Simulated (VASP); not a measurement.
# HfSi7O16 (a cell with a defect) in VASP: electric field gradients with r2SCAN

Aim: the electric field gradients of HfSi7O16 (a cell with a defect) with r2SCAN.

Everything below comes from runs of VASP 6.6.1. Logs are shortened: lines on timing, memory, paths and dates and some standing lists are left out, and cuts for length are marked.

## (1) The cell of the first run

The cell holds a defect, 24 atoms: a = 6.933 Å, b = 13.867 Å, c = 6.933 Å, α = 85.08°, β = 109.96°, γ = 138.11°.

## (2) Electric field gradients, r2SCAN

POSCAR reads:

```
HfSi7O16
1.0
   -5.1085000000      3.9789500000      2.4782500000
   10.2170000000     -7.9579000000      4.9565000000
    5.1085000000      3.9789500000     -2.4782500000
Hf Si O
1 7 16
Direct
    0.8897416123      0.3046346668      0.4645036438
    0.8084647251      0.7867479261      0.4515093011
    0.1833184398      0.2017440176      0.5386800366
    0.1353010343      0.7030778451      0.5466768709
    0.8996339543      0.4568073825      0.7717866854
    0.8610599225      0.9641765094      0.7524554946
    0.1179873147      0.0197530511      0.2380449969
    0.1073328874      0.5617180245      0.2376194170
    0.8290658024      0.3913955719      0.2526320189
    0.8356803197      0.8434863879      0.2358236757
    0.5317976806      0.2946288054      0.7202132946
    0.4980079392      0.8224132699      0.7272209004
    0.9275116112      0.0919507158      0.6464926835
    0.8967981692      0.5425374622      0.5984965137
    0.4646901020      0.0985458111      0.3883997283
    0.4399489746      0.6261257169      0.3977319067
    1.0663743092      0.4209494761      0.7451042246
    0.9472489277      0.9113716475      0.6363238770
    0.0750507267      0.1052950258      0.3258995563
    0.1120939032      0.6721218956      0.3130198386
    0.1830540190      0.3150457801      0.4638857977
    0.0297476345      0.7730835054      0.5468761790
    0.0973224596      0.0365544403      0.0010369015
    0.0844475306      0.5666750651     -0.0004335428
```

INCAR.step1 reads:

```
PREC     = Accurate       # precision mode
ENCUT    = 580            # plane-wave cutoff, eV
ISMEAR   = -1             # smearing method
SIGMA    = 0.01           # smearing width, eV
LREAL    = F              # projectors in reciprocal space
LASPH    = T              # aspherical terms in the spheres
NELM     = 120            # most SCF steps
NBANDS   = 85             # bands
GGA      = PE             # functional
ALGO     = Normal         # electronic algorithm
EDIFF    = 1E-5           # SCF threshold, eV
LWAVE    = T              # write WAVECAR
LCHARG   = F              # write CHGCAR
GGA_COMPAT= F
```

INCAR.step2 reads:

```
PREC     = Accurate       # precision mode
ENCUT    = 580            # plane-wave cutoff, eV
EDIFF    = 1E-7           # SCF threshold, eV
ISMEAR   = -1             # smearing method
SIGMA    = 0.01           # smearing width, eV
LREAL    = F              # projectors in reciprocal space
LASPH    = T              # aspherical terms in the spheres
NELM     = 120            # most SCF steps
ALGO     = Normal         # electronic algorithm
ISIF     = 2              # what is computed and relaxed
LWAVE    = F              # write WAVECAR
LCHARG   = F              # write CHGCAR
METAGGA  = R2SCAN         # meta-GGA
LMIXTAU  = T            
LEFG     = T            
NBANDS   = 85             # bands
ISTART   = 1            
GGA_COMPAT= F
```

KPOINTS reads:

```
regular mesh
0
Gamma
  4 2 3
```

Potentials or basis: VASP PAW PBE potentials, release 64 (Hf_pv, Si, O).

Started as:

```
cat potpaw_PBE.64/Hf_pv/POTCAR potpaw_PBE.64/Si/POTCAR potpaw_PBE.64/O/POTCAR > POTCAR
cp INCAR.step1 INCAR
mpirun -np 1 vasp_std > vasp.out
cp INCAR.step2 INCAR
mpirun -np 1 vasp_std > vasp.out
```

OUTCAR:

```text
PREC = Accurate
   ENCUT = 580
   EDIFF = 1E-7
   ISMEAR = -1
   LREAL = F
   LASPH = T
   NELM = 120
   ISIF = 2
   METAGGA = R2SCAN
   ISTART = 1

 ion  position               nearest neighbor table
   1  0.890  0.305  0.465-  21 1.93  15 1.95   9 1.95  17 1.96   5 3.07   3 3.15   8 3.18   7 3.25

   2  0.808  0.787  0.452-  22 1.60  18 1.62  16 1.63  10 1.63   7 2.87   8 2.98   6 3.09   4 3.11

   3  0.183  0.202  0.539-  21 1.61  19 1.62  11 1.63  13 1.65   6 2.92   5 3.02   7 3.08   1 3.15
[... 13 lines left out ...]
  11  0.532  0.295  0.720-   3 1.63   5 1.63
  12  0.498  0.822  0.727-   6 1.62   4 1.62
  13  0.928  0.092  0.646-   6 1.64   3 1.65
  14  0.897  0.543  0.598-   4 1.61   5 1.62
[... 8 lines left out ...]
  23  0.097  0.037  0.001-   6 1.61   7 1.61
  24  0.084  0.567  1.000-   8 1.60   5 1.61

  LATTYP: Found a base centered monoclinic cell.
 ALAT       =    11.3557906484
 B/A-ratio  =     0.7007790339
 C/A-ratio  =     0.8729467024
 COS(beta)  =    -0.4364733512

  Lattice vectors:

 A1 = (   5.1085000000,  -3.9789500000,  -2.4782500000)
 A2 = (   5.1085000000,   3.9789500000,  -2.4782500000)
 A3 = (   0.0000000000,   0.0000000000,   9.9130000000)

Analysis of symmetry for initial positions (statically):
=====================================================================
 Subroutine PRICEL returns:
 Original cell was already a primitive cell.

 Routine SETGRP: Setting up the symmetry group for a
 base centered monoclinic supercell.

 Subroutine GETGRP returns: Found  1 space group operations
 (whereof  1 operations were pure point group operations)
 out of a pool of  4 trial point group operations.

The static configuration has the point symmetry C_1 .

Analysis of symmetry for dynamics (positions and initial velocities):
=====================================================================
 Subroutine PRICEL returns:
 Original cell was already a primitive cell.

 Routine SETGRP: Setting up the symmetry group for a
 base centered monoclinic supercell.

 Subroutine GETGRP returns: Found  1 space group operations
 (whereof  1 operations were pure point group operations)
 out of a pool of  4 trial point group operations.

The dynamic configuration has the point symmetry C_1 .

 Subroutine INISYM returns: Found  1 space group operations
 (whereof  1 operations are pure point group operations),
 and found     1 'primitive' translations

----------------------------------------------------------------------------------------

                                     Primitive cell

  volume of cell :     402.9925

  direct lattice vectors                    reciprocal lattice vectors
    -5.108500000  3.978950000  2.478250000     0.000000000  0.125661293  0.201755271
    10.217000000 -7.957900000  4.956500000     0.048938044  0.000000000  0.100877635
     5.108500000  3.978950000 -2.478250000     0.097876089  0.125661293  0.000000000

  length of vectors
     6.933292033 13.866584066  6.933292033     0.237688767  0.112121494  0.159281164

  position of ions in fractional coordinates (direct lattice)
     0.889741612  0.304634667  0.464503644
     0.808464725  0.786747926  0.451509301
     0.183318440  0.201744018  0.538680037
     0.135301034  0.703077845  0.546676871
     0.899633954  0.456807383  0.771786685
     0.861059922  0.964176509  0.752455495
[... 16 lines left out ...]
     0.097322460  0.036554440  0.001036902
     0.084447531  0.566675065  0.999566457

  ion indices of the primitive-cell ions
   primitive index   ion index
                 1           1
                 2           2
                 3           3
                 4           4
                 5           5
[... 96 lines left out ...]
   ISPIN  =      1    spin polarized calculation?
   LNONCOLLINEAR =      F non collinear calculations
   LSORBIT =      F    spin-orbit coupling
   LASPH  =      T    aspherical Exc in radial PAW
   ENCUT  =  580.0 eV  42.63 Ry    6.53 a.u.  13.61 27.23 13.61*2*pi/ulx,y,z
   NELM   =    120;   NELMIN=  2; NELMDL=  0     # of ELM steps
   EDIFF  = 0.1E-06   stopping-criterion for ELM
   LREAL  =      F    real-space projection
   EDIFFG = 0.1E-05   stopping-criterion for IOM
   NSW    =      0    number of steps for IOM
   IBRION =     -1    ionic relax: 0-MD 1-quasi-New 2-CG
   NFREE  =      0    steps in history (QN), initial steepest desc. (CG)
   ISIF   =      2    stress and relaxation
   ISYM   =      2    0-nonsym 1-usesym 2-fastsym
   POTIM  = 0.5000    time-step for ionic-motion
   TEBEG  =    0.0;   TEEND  =   0.0 temperature during run
   PSTRESS=    0.0 pullay stress
   NELECT =     134.0000    total number of electrons
   NUPDOWN=      -1.0000    fix difference up-down
   EMIN   =  10.00;   EMAX   =-10.00  energy-range for DOS
   EFERMI =   0.00;   METHOD = LEGACY
   ISMEAR =    -1;   SIGMA  =   0.01  broadening in eV -4-tet -1-fermi 0-gaus
   EFERMI_NEDOS =   21; number of points for ismear=-14 and -15
   IALGO  =     38    algorithm
   IMIX   =      4    mixing-type and parameters
     AMIX     =   0.40;   BMIX     =  1.00
     AMIX_MAG =   1.60;   BMIX_MAG =  1.00
  volume/ion in A,a.u.               =      16.79       113.31
  Fermi-wavevector in a.u.,A,eV,Ry     =   1.134168  2.143267 17.501682  1.286337
  Thomas-Fermi vector in A             =   2.270872
   LORBIT       =      0    0 simple, 1 ext, 2 COOP (PROOUT), +10 PAW based schemes
   METAGGA = R2SCAN    functional components
   LHFCALC =     F    Hartree Fock is set to
   AEXX    =    0.0000 exact exchange contribution
   IVDW    =     0    specifies the selected vdW correction
   LEPSILON=     F    determine dielectric tensor
   LRPA    =     F    only Hartree local field effects (RPA)
 non-spin polarized calculation
  energy-cutoff  :      580.00
  volume of cell :      402.99
 maximum number of plane-waves:     12817
   NGX = 27   NGY = 55   NGZ = 27

 number of electron     134.0000005 magnetization

 Free energy of the ion-electron system (eV)
  ---------------------------------------------------
  ext. energy  EPLUGINS =         0.00000000
  ---------------------------------------------------
  free energy    TOTEN  =      -274.98447030 eV

  energy without entropy =     -274.98447030  energy(sigma->0) =     -274.98447030

 E-fermi :  -1.2565     XC(G=0):  -8.0069

 val. band max:       -1.5911524219   @ k =  -0.2500   0.5000   0.3333
 cond. band min:       4.7330043177   @ k =   0.0000   0.0000   0.0000
 fundamental gap:      6.3241567396
 Fermi energy:        -1.2565373830

 k-point     1 :       0.0000    0.0000    0.0000
  band No.  band energies     occupation
      1     -31.1009      2.00000
      2     -31.0606      2.00000
      3     -31.0237      2.00000
      4     -21.8495      2.00000
      5     -21.2873      2.00000
      6     -21.0997      2.00000
[... 1137 lines left out ...]
     78       8.2518      0.00000
     79       8.3805      0.00000
 [bands above 79 left out]

------------------------ aborting loop because EDIFF is reached ----------------------------------------

  FORCE on cell =-STRESS in cart. coord.  units (eV):
  Direction    XX          YY          ZZ          XY          YZ          ZX
  --------------------------------------------------------------------------------------
  -------------------------------------------------------------------------------------
  Total        3.1987781      0.7686333     -2.9418759     -1.5761485      0.0121640     -1.2427580
  in kB       12.7173820      3.0558554    -11.6960161     -6.2662934      0.0483604     -4.9408329
  external PRESSURE =       1.3590738 kB  Pullay stress =       0.0000000 kB

 VOLUME and BASIS-vectors are now :
 -----------------------------------------------------------------------------
  energy-cutoff  :      580.00
  volume of cell :      402.99
      direct lattice vectors                 reciprocal lattice vectors
    -5.108500000  3.978950000  2.478250000     0.000000000  0.125661293  0.201755271
    10.217000000 -7.957900000  4.956500000     0.048938044  0.000000000  0.100877635
     5.108500000  3.978950000 -2.478250000     0.097876089  0.125661293  0.000000000

 POSITION                                       TOTAL-FORCE (eV/Angst)
 -----------------------------------------------------------------------------------
      0.94012      2.96422      2.56377        -0.005999      0.048336      0.017671
      6.21470     -1.24749      4.78414        -0.050248      0.134737      0.017756
      3.87658      1.26734      0.11927         0.026979     -0.081092      0.024023
      9.28486     -2.88147      2.46531         0.118352     -0.062278     -0.029128
      4.01409      3.01527      2.58100         0.038254      0.008754      0.043730
      9.29619     -1.25272      5.04809         0.034584      0.100452      0.035778
[... 16 lines left out ...]
     -0.11840      0.10047      0.41980         0.042121     -0.062287     -0.294164
     10.46460     -0.19631      0.54083        -0.104101      0.113684     -0.320067
 -----------------------------------------------------------------------------------
    total drift:                               -0.000719      0.001267      0.000651

  FREE ENERGIE OF THE ION-ELECTRON SYSTEM (eV)
  ---------------------------------------------------
  free  energy   TOTEN  =      -274.9844702985 eV

  energy  without entropy=     -274.9844702985  energy(sigma->0) =     -274.98447030

 Electric field gradients (V/A^2)
---------------------------------------------------------------------
 ion       V_xx      V_yy      V_zz      V_xy      V_xz      V_yz
---------------------------------------------------------------------
   1     -27.734    -2.215    29.949    32.593   -15.709   -83.482
   2       2.645    -2.778     0.133     4.419     3.536    -0.820
   3      -1.240    -2.725     3.965     1.988    -6.107     4.148
   4      -7.153     7.220    -0.068     7.303    -2.417    -0.602
   5     -15.934     6.862     9.072     2.586    -4.864    -2.424
   6       3.620    -1.265    -2.354    -9.243    -0.571     2.282
[... 16 lines left out ...]
  23     -11.051    44.687   -33.636    62.415   -11.386    -8.595
  24      36.785    -4.902   -31.883    60.720     3.466    -6.054
---------------------------------------------------------------------

 Electric field gradients after diagonalization (V/A^2)
 (convention: |V_zz| > |V_xx| > |V_yy|)
----------------------------------------------------------------------
 ion       V_xx      V_yy      V_zz     asymmetry (V_yy - V_xx)/ V_zz
----------------------------------------------------------------------
   1     -76.520   -30.459   106.979       0.431
   2      -6.282    -0.094     6.376       0.971
   3      -8.269    -0.282     8.551       0.934
   4      10.494     0.101   -10.595       0.981
   5      11.722     5.311   -17.033       0.376
   6      -8.727    -2.268    10.995       0.588
[... 16 lines left out ...]
  23     -52.862   -33.806    86.669       0.220
  24     -50.803   -29.341    80.144       0.268
----------------------------------------------------------------------

           NMR quadrupolar parameters

 Cq : quadrupolar parameter    Cq=e*Q*V_zz/h
 eta: asymmetry parameters     (V_yy - V_xx)/ V_zz
 Q  : nuclear electric quadrupole moment in mb (millibarn)
----------------------------------------------------------------------
 ion       Cq(MHz)       eta       Q (mb)
----------------------------------------------------------------------
   1       0.259       0.431       1.000
   2       0.015       0.971       1.000
   3       0.021       0.934       1.000
   4      -0.026       0.981       1.000
   5      -0.041       0.376       1.000
   6       0.027       0.588       1.000
[... 16 lines left out ...]
  23       0.210       0.220       1.000
  24       0.194       0.268       1.000
----------------------------------------------------------------------
```

It took 36 min on 1 thread of Intel Xeon 6975P-C (Granite Rapids), shared host; peak memory 0.95 GiB.

Results:

| Property | Result |
| --- | --- |
| Free energy | -274.9845 eV |
| Pressure | 0.1 GPa |
| Largest force | 0.531 eV/Å |
| Band gap on the k mesh | 6.32 eV |
| Largest electric field gradient by atom | Hf +107.0; Si +6.4, +8.6, -10.6, -17.0, +11.0, +7.1, +15.9; O +47.2, +75.4, +82.5, +85.1, +79.0, +83.5, +48.1, +74.8, +44.8, +83.6, +73.2, +44.3, +87.1, +86.7, +80.1 (each value once) V/Å² |

Forces on the atoms (eV/Å):
```
Hf  -0.006  0.048  0.018
Si  -0.050  0.135  0.018
Si   0.027 -0.081  0.024
Si   0.118 -0.062 -0.029
Si   0.038  0.009  0.044
Si   0.035  0.100  0.036
Si  -0.044 -0.086  0.044
Si  -0.058 -0.061  0.043
O    0.075  0.313  0.237
O    0.333  0.269  0.184
O   -0.049 -0.297  0.189
O   -0.226 -0.222  0.143
O   -0.340  0.225  0.107
O   -0.011  0.252  0.185
O    0.172 -0.281  0.194
O    0.119 -0.288  0.208
O   -0.036 -0.509 -0.148
O    0.021 -0.275 -0.199
O   -0.004  0.375  0.022
O   -0.024  0.457 -0.203
O    0.151  0.079 -0.402
O   -0.179 -0.153 -0.099
O    0.042 -0.062 -0.294
O   -0.104  0.114 -0.320
```

Electric field gradients, principal values (V/Å²):
```csv
atom,least,middle,greatest (by size)
1 Hf,-30.459,-76.520,106.979
2 Si,-0.094,-6.282,6.376
3 Si,-0.282,-8.269,8.551
4 Si,0.101,10.494,-10.595
5 Si,5.311,11.722,-17.033
6 Si,-2.268,-8.727,10.995
7 Si,-2.737,-4.388,7.125
8 Si,-7.008,-8.904,15.913
9 O,-20.631,-26.569,47.200
10 O,-16.363,-59.055,75.418
11 O,-29.991,-52.459,82.450
12 O,-29.837,-55.300,85.137
13 O,-16.012,-62.969,78.981
14 O,-28.749,-54.793,83.542
15 O,-20.847,-27.240,48.086
16 O,-18.286,-56.483,74.769
17 O,-12.088,-32.695,44.783
18 O,-31.927,-51.594,83.521
19 O,-32.349,-51.208,83.558
20 O,-17.223,-55.999,73.222
21 O,-17.673,-26.601,44.274
22 O,-39.090,-47.969,87.060
23 O,-33.806,-52.862,86.669
24 O,-29.341,-50.803,80.144
```

Caveat: without QUAD_EFG the Cq values of the log hold for a quadrupole moment of 1 mb, not for the nuclei; the PAW data sets were made with another functional, which shifts forces and pressure a little; spin-orbit coupling is left out, which moves the levels of the heavy elements.
